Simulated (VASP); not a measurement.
Input of a VASP 6.6.1 run:

INCAR

```
PREC = Accurate
ENCUT = 600
EDIFF = 1E-6
ISMEAR = -1
SIGMA = 0.02
LREAL = F
LASPH = T
NELM = 120
ALGO = Normal
ISIF = 2
LWAVE = F
LCHARG = T
GGA = PE
LELF = T
LVHAR = T
NBANDS = 11
GGA_COMPAT = F
```

Contents of KPOINTS:

```
regular mesh
0
Gamma
  19 19 19
```

The input POSCAR:

```
BN
1.0
    0.0000000000      1.8123891423      1.8123891423
    1.8123891423      0.0000000000      1.8123891423
    1.8123891423      1.8123891423      0.0000000000
B N
1 1
Direct
    0.0000000000      0.0000000000      0.0000000000
    0.2500000000      0.2500000000      0.2500000000
```

Potentials or basis: VASP PAW PBE potentials, release 64 (B, N).

The run is started by

```console
$ cat potpaw_PBE.64/B/POTCAR potpaw_PBE.64/N/POTCAR > POTCAR
$ mpirun -np 1 vasp_std > vasp.out
```

(1) What does it give for the band gap on the k mesh?

(2) Predict the pressure.

## Answers

(1) 4.49 eV (least direct gap 8.78 eV).

(2) -0.1 GPa.

Caveat: an odd mesh through Γ misses points on the zone boundary, where band edges can lie.

Time and hardware: the PBE single point behind this (2 atoms in its input) needed 23 s of wall time on one MPI rank of Intel Xeon 8481C. The host was shared with other jobs, which can slow a run.
